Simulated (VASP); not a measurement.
Input of a VASP 6.6.1 run:

File INCAR:

```
PREC = Accurate
ENCUT = 520
EDIFF = 1E-6
ISMEAR = 0
SIGMA = 0.1
LREAL = F
LASPH = T
NELM = 150
ALGO = Normal
ISIF = 2
LWAVE = F
LCHARG = F
ISPIN = 2
MAGMOM = 2.79 0.75
LORBIT = 11
LMAXMIX = 4
GGA = PS
NBANDS = 20
```

KPOINTS

```
Automatic mesh
0
Gamma
  16 16 12
```

File POSCAR:

```
FeNi
1.0
    2.5421881192      0.0000000000      0.0000000000
    0.0000000000      2.5421881192      0.0000000000
    0.0000000000      0.0000000000      3.4285039448
Fe Ni
1 1
Direct
    0.0000000000      0.0000000000      0.0000000000
    0.5000000000      0.5000000000      0.5000000000
```

Potentials or basis: VASP PAW PBE potentials, release 64 (Fe, Ni).

The run is started by

```sh
$ cat potpaw_PBE.64/Fe/POTCAR potpaw_PBE.64/Ni/POTCAR > POTCAR
$ mpirun -np 1 vasp_std > vasp.out
```

(1) What does it give for the net moment?

(2) Estimate the pressure.

(3) Estimate the site moments.

Results:

(1) 3.28 μB per cell.

(2) -4.8 GPa.

(3) Fe +2.62; Ni +0.66 μB.

Caveat: the cell differs from its parent crystal (biaxial strain in the a-b plane: +3.0 %, then relaxed in part); the stress differs along the axes, from -7 to 0 GPa; the PAW data sets were made with another functional, which shifts forces and pressure a little.

Cost: the PBEsol single point behind this (2 atoms in its input) took 3.8 min (wall time) on one MPI rank of Intel Xeon Platinum 8375C (Ice Lake). The host was shared with other jobs, which can slow a run.
